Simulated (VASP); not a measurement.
Runs of VASP 6.6.1 on CsBr. It takes space group Fm-3m (No. 225, cubic). Conventional cell: a = 7.279 Å, b = 7.279 Å, c = 7.279 Å, α = 90.00°, β = 90.00°, γ = 90.00°. Within 4.8 Å of Cs (site symmetry m-3m) lie 6 Br at 3.64 Å. Within 4.8 Å of Br (site symmetry m-3m) lie 6 Cs at 3.64 Å. 

```tsv
level	potentials or basis	smearing	gap on the mesh (eV)	pressure (GPa)
PBE	VASP PAW PBE potentials, release 64 (Cs_sv, Br)	methfessel-paxton 0.01 eV	4.37	0.6
PBE	VASP PAW PBE potentials, release 64 (Cs_sv, Br)	fermi-dirac 0.1 eV	4.37	0.6
LDA	VASP PAW LDA potentials, release 64 (Cs_sv, Br)	methfessel-paxton 0.05 eV	(a)	-1.3
PBE	VASP PAW PBE potentials, release 64 (Cs_sv, Br)	tetrahedron	4.37	0.6
```

Alike in all rows: task single point; no spin polarisation; cell as given; k mesh 4 × 4 × 4; cutoff (eV) 500.

Problem. Fill in the values left out.

Solution. (a) 3.98.

Caveats: spin-orbit coupling is left out, which moves the levels of the heavy elements.

A k mesh can miss the band edges, and the runs leave out spin-orbit coupling on Br, Cs.

Wall-clock times with 2 atoms in the input: LDA single point, 24 s; PBE single point (3 runs), 33 to 35 s each. They ran on one MPI rank of Intel Xeon 8259CL. Launch command: `mpirun -np 1 vasp_std > vasp.out`. The times give a sense of scale, and aren't a controlled comparison. The hosts were shared with other jobs, which can slow a run.
